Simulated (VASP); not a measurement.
Input of a VASP 6.6.1 run:

INCAR

```
PREC = Accurate ; ENCUT = 600
EDIFF = 1E-6 ; ISMEAR = 0
SIGMA = 0.2 ; LREAL = False
LASPH = True ; NELM = 120
ALGO = Normal ; ISIF = 2
LWAVE = False ; LCHARG = True
GGA = PE ; LELF = True
LVHAR = True ; NBANDS = 36
GGA_COMPAT = False
```

Contents of KPOINTS:

```
regular mesh
0
Gamma
  3 3 4
```

Contents of POSCAR:

```
BaHf2O4
1.0
    5.0556502115      0.0000000000      0.0000000000
    0.0000000000      5.0556502115      0.0000000000
    0.0000000000      0.0000000000      6.0236195637
Ba Hf O
1 2 4
Direct
    0.0000000000      0.0000000000      0.5000000000
    0.5000000000      0.0000000000      0.5000000000
    0.0000000000      0.5000000000      0.5000000000
    0.5000000000      0.5000000000      0.3099809041
    0.5000000000      0.5000000000      0.6900190959
    0.0000000000      0.0000000000      0.8905633805
    0.0000000000      0.0000000000      0.1094366195
```

Potentials or basis: VASP PAW PBE potentials, release 64 (Ba_sv, Hf_pv, O).

Command:

```sh
$ cat potpaw_PBE.64/Ba_sv/POTCAR potpaw_PBE.64/Hf_pv/POTCAR potpaw_PBE.64/O/POTCAR > POTCAR
$ mpirun -np 1 vasp_std > vasp.out
```

(1) What does it give for the band gap on the k mesh?

(2) What does it give for the pressure?

(3) What does it give for the largest force?

## Answers

(1) zero (bands 27 and 28 overlap by 1.37 eV).

(2) 1.5 GPa.

(3) 0.021 eV/Å.

Caveat: the k points lie up to 0.41 Å⁻¹ apart, too coarse for converged energies and pressures of a metal; spin-orbit coupling is left out, which moves the levels of the heavy elements.

Timing: the PBE single point behind this (7 atoms in its input) needed 2.1 min of wall time on one MPI rank of Intel Xeon 8481C. The host was shared with other jobs, which can slow a run.
